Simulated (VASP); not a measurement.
## NaH13O7: single point with LDA

System: NaH13O7.

```
O H Na
1.0
     6.62822    0.00000    0.00000
     0.00000    6.62822    0.00000
     0.00000    0.00000    6.62822
O H Na
7 13 1
Direct
  0.78952 0.24599 0.58723
  0.42818 0.47667 0.74613
  0.05320 0.54194 0.02266
  0.16200 0.65634 0.46838
  0.49695 0.12812 0.92119
  0.14966 0.95302 0.20333
  0.27033 0.82251 0.87346
  0.72958 0.37662 0.54573
  0.69670 0.19275 0.69335
  0.38840 0.60941 0.82761
  0.46850 0.36912 0.83574
  0.09880 0.67789 0.98422
  0.95641 0.50760 0.12937
  0.30527 0.63682 0.49577
  0.16378 0.77556 0.37100
  0.60859 0.06492 0.99558
  0.39241 0.00336 0.88206
  0.20007 0.91474 0.07400
  0.13037 0.09879 0.20111
  0.20284 0.84846 0.74498
  0.07326 0.42797 0.70645
```

```
Program             : VASP 6.6.1
Task                : single point
Functional          : LDA
Potentials or basis : VASP PAW LDA potentials, release 64 (O, H, Na_pv)
Cutoff              : 520 eV
k mesh              : 1 × 1 × 1
Occupations         : fermi-dirac, width 0.02 eV
Spin                : no spin polarisation
```

| Quantity | Value |
| --- | --- |
| Pressure | -0.6 GPa |
| Largest force | 3.131 eV/Å |

Forces on the atoms (eV/Å):
```
O    0.133  0.617  0.180
O   -0.804  2.451 -0.406
O   -0.676 -2.326 -0.199
O    0.045  0.727 -0.203
O    0.072 -0.686 -0.573
O   -1.137  0.862  2.787
O    0.203  0.267 -0.296
H   -0.282 -0.639  0.338
H   -0.147  0.160 -0.189
H    0.320 -1.040 -0.817
H    0.244 -1.122  0.935
H    0.206  0.955  0.471
H    0.521  1.160 -0.326
H    0.305 -0.461  0.297
H   -0.494 -0.148  0.048
H   -0.452  0.116 -0.052
H    0.906  0.264  0.583
H    0.899 -0.691 -2.412
H    0.124 -0.089  0.218
H   -0.137 -0.273 -0.310
Na   0.151 -0.103 -0.075
```

Stress tensor (GPa, compression positive):
```
-1.27 -0.92  0.08
-0.92 -1.53  0.63
 0.08  0.63  0.87
```

Levels at points of the mesh, in eV from the Fermi level:
```csv
k point,band 29,band 30,band 31,band 32,band 33,band 34
"(0.00, 0.00, 0.00)",-0.73,-0.57,-0.48,3.57,6.45,6.69
```

It took 23 s on 1 thread of Intel(R) Xeon(R) Processor (Emerald Rapids) (shared host), peak memory 0.25 GiB.

Caveat: the k points lie up to 0.95 Å⁻¹ apart, too coarse for converged energies, forces and pressures.
